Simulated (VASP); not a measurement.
# Si (Fd-3m) in VASP: notebook

Si is run at these levels: r2SCAN; tasks: single point.

Program: VASP 6.6.1. These are calculated values, not measurements. Logs are shortened: lines on timing, memory, paths and dates and some standing lists are left out, and cuts for length are marked.

### Step 1. The cell of the first run

It takes space group Fd-3m (No. 227, cubic). Conventional cell: a = 5.444 Å, b = 5.444 Å, c = 5.444 Å, α = 90.00°, β = 90.00°, γ = 90.00°. Within 3.1 Å of Si (site symmetry -43m) lie 4 Si at 2.36 Å.

### Step 2. Single point, r2SCAN

POSCAR reads:

```
Si
1.0
    0.0000000000      2.7221160928      2.7221160928
    2.7221160928      0.0000000000      2.7221160928
    2.7221160928      2.7221160928      0.0000000000
Si
2
Direct
    0.0000000000      0.0000000000      0.0000000000
    0.2500000000      0.2500000000      0.2500000000
```

INCAR.step1 reads:

```
ALGO     = Normal         # electronic algorithm
EDIFF    = 1E-5           # SCF threshold, eV
ENCUT    = 550            # plane-wave cutoff, eV
GGA      = PE             # functional
GGA_COMPAT= False        
ISMEAR   = 0              # smearing method
LASPH    = True           # aspherical terms in the spheres
LCHARG   = False          # write CHGCAR
LREAL    = False          # projectors in reciprocal space
LWAVE    = True           # write WAVECAR
NBANDS   = 11             # bands
NELM     = 120            # most SCF steps
PREC     = Accurate       # precision mode
SIGMA    = 0.02           # smearing width, eV
```

INCAR.step2 reads:

```
ALGO     = Normal         # electronic algorithm
EDIFF    = 1E-6           # SCF threshold, eV
ENCUT    = 550            # plane-wave cutoff, eV
GGA_COMPAT= False        
ISIF     = 2              # what is computed and relaxed
ISMEAR   = 0              # smearing method
ISTART   = 1            
LASPH    = True           # aspherical terms in the spheres
LCHARG   = True           # write CHGCAR
LELF     = True           # ELF
LMIXTAU  = True         
LREAL    = False          # projectors in reciprocal space
LVHAR    = True         
LWAVE    = False          # write WAVECAR
METAGGA  = R2SCAN         # meta-GGA
NBANDS   = 11             # bands
NELM     = 120            # most SCF steps
PREC     = Accurate       # precision mode
SIGMA    = 0.02           # smearing width, eV
```

KPOINTS reads:

```
k-points
0
Gamma
  10 10 10
```

Potentials or basis: VASP PAW PBE potentials, release 64 (Si).

Run with:

```console
cat potpaw_PBE.64/Si/POTCAR > POTCAR
cp INCAR.step1 INCAR
mpirun -np 1 vasp_std > vasp.out
cp INCAR.step2 INCAR
mpirun -np 1 vasp_std > vasp.out
```

OUTCAR:

```text
EDIFF = 1E-6
   ENCUT = 550
   ISIF = 2
   ISMEAR = 0
   ISTART = 1
   LASPH = True
   LREAL = False
   METAGGA = R2SCAN
   NELM = 120
   PREC = Accurate

 ion  position               nearest neighbor table
   1  0.000  0.000  0.000-   2 2.36   2 2.36   2 2.36   2 2.36
   2  0.250  0.250  0.250-   1 2.36   1 2.36   1 2.36   1 2.36

  LATTYP: Found a face centered cubic cell.
 ALAT       =     5.4442321856

  Lattice vectors:

 A1 = (   0.0000000000,   2.7221160928,   2.7221160928)
 A2 = (   2.7221160928,   0.0000000000,   2.7221160928)
 A3 = (   2.7221160928,   2.7221160928,   0.0000000000)

Analysis of symmetry for initial positions (statically):
=====================================================================
 Subroutine PRICEL returns:
 Original cell was already a primitive cell.

 Routine SETGRP: Setting up the symmetry group for a
 face centered cubic supercell.

 Subroutine GETGRP returns: Found 48 space group operations
 (whereof 24 operations were pure point group operations)
 out of a pool of 48 trial point group operations.

The static configuration has the point symmetry T_d .
 The point group associated with its full space group is O_h .

Analysis of symmetry for dynamics (positions and initial velocities):
=====================================================================
 Subroutine PRICEL returns:
 Original cell was already a primitive cell.

 Routine SETGRP: Setting up the symmetry group for a
 face centered cubic supercell.

 Subroutine GETGRP returns: Found 48 space group operations
 (whereof 24 operations were pure point group operations)
 out of a pool of 48 trial point group operations.

The dynamic configuration has the point symmetry T_d .
 The point group associated with its full space group is O_h .

 Subroutine INISYM returns: Found 48 space group operations
 (whereof 24 operations are pure point group operations),
 and found     1 'primitive' translations

----------------------------------------------------------------------------------------

                                     Primitive cell

  volume of cell :      40.3413

  direct lattice vectors                    reciprocal lattice vectors
     0.000000000  2.722116093  2.722116093    -0.183680630  0.183680630  0.183680630
     2.722116093  0.000000000  2.722116093     0.183680630 -0.183680630  0.183680630
     2.722116093  2.722116093  0.000000000     0.183680630  0.183680630 -0.183680630

  length of vectors
     3.849653497  3.849653497  3.849653497     0.318144184  0.318144184  0.318144184

  position of ions in fractional coordinates (direct lattice)
     0.000000000  0.000000000  0.000000000
     0.250000000  0.250000000  0.250000000

  ion indices of the primitive-cell ions
   primitive index   ion index
                 1           1
                 2           2

----------------------------------------------------------------------------------------

 KPOINTS: k-points

Automatic generation of k-mesh.
 Grid dimensions read from file:
 generate k-points for:   10   10   10

 Generating k-lattice:

  Cartesian coordinates                     Fractional coordinates (reciprocal lattice)
    -0.018368063  0.018368063  0.018368063     0.100000000  0.000000000  0.000000000
     0.018368063 -0.018368063  0.018368063     0.000000000  0.100000000  0.000000000
     0.018368063  0.018368063 -0.018368063     0.000000000  0.000000000  0.100000000

  Length of vectors
     0.031814418  0.031814418  0.031814418

  Shift w.r.t. Gamma in fractional coordinates (k-lattice)
     0.000000000  0.000000000  0.000000000

 Subroutine IBZKPT returns following result:
 ===========================================

 Found     47 irreducible k-points:

 Following reciprocal coordinates:
            Coordinates               Weight
  0.000000  0.000000  0.000000      1.000000
  0.100000  0.000000  0.000000      8.000000
  0.200000  0.000000  0.000000      8.000000
  0.300000  0.000000  0.000000      8.000000
  0.400000  0.000000  0.000000      8.000000
  0.500000  0.000000  0.000000      4.000000
[... 16 lines left out ...]
  0.300000  0.300000  0.000000      6.000000
  0.400000  0.300000  0.000000     24.000000
 [... further k-points ...]
   k-points           NKPTS =     47   k-points in BZ     NKDIM =     47   number of bands    NBANDS=     11
   number of dos      NEDOS =    301   number of ions     NIONS =      2
   total plane-waves  NPLWV =  27000
   dimension x,y,z NGX =    30 NGY =   30 NGZ =   30
   dimension x,y,z NGXF=    60 NGYF=   60 NGZF=   60
   ions per type =               2
   NGX,Y,Z   is equivalent  to a cutoff of  12.96, 12.96, 12.96 a.u.
   NGXF,Y,Z  is equivalent  to a cutoff of  25.91, 25.91, 25.91 a.u.
 SYSTEM =  unknown system
   PREC   = accura    normal or accurate (medium, high low for compatibility)
   ISTART =      1    job   : 0-new  1-cont  2-samecut
   ICHARG =      0    charge: 1-file 2-atom 10-const
   ISPIN  =      1    spin polarized calculation?
   LNONCOLLINEAR =      F non collinear calculations
   LSORBIT =      F    spin-orbit coupling
   LASPH  =      T    aspherical Exc in radial PAW
   ENCUT  =  550.0 eV  40.42 Ry    6.36 a.u.   7.36  7.36  7.36*2*pi/ulx,y,z
   NELM   =    120;   NELMIN=  2; NELMDL=  0     # of ELM steps
   EDIFF  = 0.1E-05   stopping-criterion for ELM
   LREAL  =      F    real-space projection
   EDIFFG = 0.1E-04   stopping-criterion for IOM
   NSW    =      0    number of steps for IOM
   IBRION =     -1    ionic relax: 0-MD 1-quasi-New 2-CG
   NFREE  =      0    steps in history (QN), initial steepest desc. (CG)
   ISIF   =      2    stress and relaxation
   ISYM   =      2    0-nonsym 1-usesym 2-fastsym
   POTIM  = 0.5000    time-step for ionic-motion
   TEBEG  =    0.0;   TEEND  =   0.0 temperature during run
   PSTRESS=    0.0 pullay stress
   NELECT =       8.0000    total number of electrons
   NUPDOWN=      -1.0000    fix difference up-down
   EMIN   =  10.00;   EMAX   =-10.00  energy-range for DOS
   EFERMI =   0.00;   METHOD = LEGACY
   ISMEAR =     0;   SIGMA  =   0.02  broadening in eV -4-tet -1-fermi 0-gaus
   EFERMI_NEDOS =   21; number of points for ismear=-14 and -15
   IALGO  =     38    algorithm
   IMIX   =      4    mixing-type and parameters
     AMIX     =   0.40;   BMIX     =  1.00
     AMIX_MAG =   1.60;   BMIX_MAG =  1.00
  volume/ion in A,a.u.               =      20.17       136.12
  Fermi-wavevector in a.u.,A,eV,Ry     =   0.954673  1.804071 12.400369  0.911401
  Thomas-Fermi vector in A             =   2.083442
   LORBIT       =      0    0 simple, 1 ext, 2 COOP (PROOUT), +10 PAW based schemes
   METAGGA = R2SCAN    functional components
   LHFCALC =     F    Hartree Fock is set to
   AEXX    =    0.0000 exact exchange contribution
   IVDW    =     0    specifies the selected vdW correction
   LEPSILON=     F    determine dielectric tensor
   LRPA    =     F    only Hartree local field effects (RPA)
 non-spin polarized calculation
 Gauss-broadening in eV      SIGMA  =   0.02
  energy-cutoff  :      550.00
  volume of cell :       40.34
 maximum number of plane-waves:      1243
 NGX is ok and might be reduce to    30

 number of electron       8.0000001 magnetization

 Free energy of the ion-electron system (eV)
  ---------------------------------------------------
  ext. energy  EPLUGINS =         0.00000000
  ---------------------------------------------------
  free energy    TOTEN  =       -17.54965216 eV

  energy without entropy =      -17.54965216  energy(sigma->0) =      -17.54965216

 E-fermi :   5.7976     XC(G=0):  -9.8252

 val. band max:        5.6621103602   @ k =   0.0000   0.0000   0.0000
 cond. band min:       6.4551220183   @ k =   0.4000   0.4000   0.0000
 fundamental gap:      0.7930116582
 Fermi energy:         5.7975857448

 k-point     1 :       0.0000    0.0000    0.0000
  band No.  band energies     occupation
      1      -6.8110      2.00000
      2       5.6621      2.00000
      3       5.6621      2.00000
      4       5.6621      2.00000
      5       8.4172      0.00000
      6       8.4172      0.00000
      7       8.4172      0.00000
      8       9.5592      0.00000
      9      13.7852      0.00000
     10      13.7852      0.00000
     11      14.3310      0.00000

 k-point     2 :       0.1000    0.0000    0.0000
  band No.  band energies     occupation
      1      -6.6741      2.00000
      2       4.4973      2.00000
      3       5.4543      2.00000
      4       5.4543      2.00000
      5       8.4989      0.00000
      6       8.7243      0.00000
      7       8.7243      0.00000
      8      10.4464      0.00000
      9      13.4342      0.00000
     10      13.4342      0.00000
     11      14.8691      0.00000

 k-point     3 :       0.2000    0.0000    0.0000
  band No.  band energies     occupation
      1      -6.2699      2.00000
      2       2.5639      2.00000
      3       5.0530      2.00000
      4       5.0530      2.00000
      5       8.1895      0.00000
      6       9.2620      0.00000
      7       9.2620      0.00000
      8      12.2562      0.00000
      9      13.1276      0.00000
     10      13.1276      0.00000
     11      15.5097      0.00000

 k-point     4 :       0.3000    0.0000    0.0000
  band No.  band energies     occupation
      1      -5.6267      2.00000
      2       0.6994      2.00000
      3       4.6982      2.00000
      4       4.6982      2.00000
      5       7.8387      0.00000
      6       9.4485      0.00000
      7       9.4485      0.00000
      8      13.7115      0.00000
      9      13.7115      0.00000
     10      13.8905      0.00000
     11      15.2645      0.00000

 k-point     5 :       0.4000    0.0000    0.0000
  band No.  band energies     occupation
      1      -4.8472      2.00000
      2      -0.8421      2.00000
      3       4.4724      2.00000
      4       4.4724      2.00000
      5       7.6010      0.00000
      6       9.3310      0.00000
      7       9.3310      0.00000
      8      14.1035      0.00000
      9      15.1796      0.00000
     10      15.1796      0.00000
     11      16.4863      0.00000
[... 211 lines left out ...]
 k-point    21 :      -0.3000    0.2000    0.0000
  band No.  band energies     occupation
      1      -4.6502      2.00000
      2      -0.2633      2.00000
      3       2.0905      2.00000
      4       4.2762      2.00000
      5       8.4012      0.00000
      6      10.5038      0.00000
      7      10.6485      0.00000
      8      12.8868      0.00000
      9      12.9047      0.00000
     10      15.8521      0.00000
     11      18.3145      0.00000

 k-point    22 :      -0.2000    0.2000    0.0000
  band No.  band energies     occupation
      1      -5.4005      2.00000
      2       1.0328      2.00000
      3       2.5589      2.00000
      4       4.7688      2.00000
      5       8.8516      0.00000
      6       9.9322      0.00000
      7      10.3177      0.00000
      8      11.8729      0.00000
      9      12.1657      0.00000
     10      17.1165      0.00000
     11      17.1511      0.00000

 k-point    23 :       0.3000    0.3000    0.0000
  band No.  band energies     occupation
      1      -5.1898      2.00000
      2       1.1019      2.00000
      3       3.3256      2.00000
      4       3.3256      2.00000
      5       6.7333      0.00000
      6       8.3692      0.00000
      7      12.7473      0.00000
      8      12.7473      0.00000
      9      15.4871      0.00000
     10      15.6238      0.00000
     11      18.9364      0.00000

 k-point    24 :       0.4000    0.3000    0.0000
  band No.  band energies     occupation
      1      -4.5484      2.00000
      2       0.0437      2.00000
      3       2.6901      2.00000
      4       3.1096      2.00000
      5       6.9304      0.00000
      6       8.1856      0.00000
      7      13.0971      0.00000
      8      13.1877      0.00000
      9      16.7065      0.00000
     10      17.1972      0.00000
     11      18.5884      0.00000

 [... further k-points ...]

------------------------ aborting loop because EDIFF is reached ----------------------------------------

  FORCE on cell =-STRESS in cart. coord.  units (eV):
  Direction    XX          YY          ZZ          XY          YZ          ZX
  --------------------------------------------------------------------------------------
  -------------------------------------------------------------------------------------
  Total       -0.0597458     -0.0597458     -0.0597458      0.0000000     -0.0000000      0.0000000
  in kB       -2.3728376     -2.3728376     -2.3728376      0.0000000     -0.0000000      0.0000000
  external PRESSURE =      -2.3728376 kB  Pullay stress =       0.0000000 kB

 VOLUME and BASIS-vectors are now :
 -----------------------------------------------------------------------------
  energy-cutoff  :      550.00
  volume of cell :       40.34
      direct lattice vectors                 reciprocal lattice vectors
     0.000000000  2.722116093  2.722116093    -0.183680630  0.183680630  0.183680630
     2.722116093  0.000000000  2.722116093     0.183680630 -0.183680630  0.183680630
     2.722116093  2.722116093  0.000000000     0.183680630  0.183680630 -0.183680630

 POSITION                                       TOTAL-FORCE (eV/Angst)
 -----------------------------------------------------------------------------------
      0.00000      0.00000      0.00000         0.000000      0.000000      0.000000
      1.36106      1.36106      1.36106        -0.000000     -0.000000     -0.000000
 -----------------------------------------------------------------------------------
    total drift:                               -0.000000     -0.000000     -0.000000

  FREE ENERGIE OF THE ION-ELECTRON SYSTEM (eV)
  ---------------------------------------------------
  free  energy   TOTEN  =       -17.5496521606 eV

  energy  without entropy=      -17.5496521606  energy(sigma->0) =      -17.54965216
```

It took 65 s on 1 thread of Intel Xeon (Emerald Rapids), shared host; peak memory 0.17 GiB.

What came out:

| Item | Value |
| --- | --- |
| Free energy | -17.5497 eV |
| Pressure | -0.2 GPa |
| Band gap on the k mesh | 0.79 eV (least direct gap 2.76 eV) |

Caveat: the PAW data sets were made with another functional, which shifts forces and pressure a little. A k mesh can miss the band edges.

### Step 3. Single point, r2SCAN

POSCAR is that of step 2.

INCAR.step1 reads:

```
PREC     = Accurate       # precision mode
ENCUT    = 550            # plane-wave cutoff, eV
ISMEAR   = 0              # smearing method
SIGMA    = 0.02           # smearing width, eV
LREAL    = False          # projectors in reciprocal space
LASPH    = True           # aspherical terms in the spheres
NELM     = 120            # most SCF steps
NBANDS   = 11             # bands
GGA      = PE             # functional
ALGO     = Normal         # electronic algorithm
EDIFF    = 1E-5           # SCF threshold, eV
LWAVE    = True           # write WAVECAR
LCHARG   = False          # write CHGCAR
GGA_COMPAT= False
```

INCAR.step2 reads:

```
PREC     = Accurate       # precision mode
ENCUT    = 550            # plane-wave cutoff, eV
EDIFF    = 1E-6           # SCF threshold, eV
ISMEAR   = 0              # smearing method
SIGMA    = 0.02           # smearing width, eV
LREAL    = False          # projectors in reciprocal space
LASPH    = True           # aspherical terms in the spheres
NELM     = 120            # most SCF steps
ALGO     = Normal         # electronic algorithm
ISIF     = 2              # what is computed and relaxed
LWAVE    = False          # write WAVECAR
LCHARG   = False          # write CHGCAR
METAGGA  = R2SCAN         # meta-GGA
LMIXTAU  = True         
NBANDS   = 11             # bands
ISTART   = 1            
GGA_COMPAT= False
```

KPOINTS reads:

```
regular mesh
0
Gamma
  8 8 8
```

Potentials or basis: VASP PAW PBE potentials, release 64 (Si).

Run with:

```console
cat potpaw_PBE.64/Si/POTCAR > POTCAR
cp INCAR.step1 INCAR
mpirun -np 1 vasp_std > vasp.out
cp INCAR.step2 INCAR
mpirun -np 1 vasp_std > vasp.out
```

Run time: 72 s. Hardware: 1 thread of Intel Xeon 8481C, shared host; peak memory 0.16 GiB.

The run converged. Its results:

```yaml
Free_energy: -17.5470 eV
Pressure: -0.2 GPa
Band_gap_on_the_k_mesh: 0.83 eV (least direct gap 2.75 eV)
```

Levels at points of the mesh, in eV from the valence-band top:
```tsv
k point	band 1	band 2	band 3	band 4	band 5	band 6	band 7	band 8
(0.00, 0.00, 0.00)	-12.47	0.00	0.00	0.00	2.75	2.75	2.75	3.90
(0.50, 0.00, 0.00)	-10.04	-7.23	-1.27	-1.27	1.86	3.59	3.59	8.33
(0.50, 0.50, 0.00)	-8.13	-8.13	-2.99	-2.99	0.93	0.93	10.81	10.81
```

Caveat: the PAW data sets were made with another functional, which shifts forces and pressure a little. A k mesh can miss the band edges.
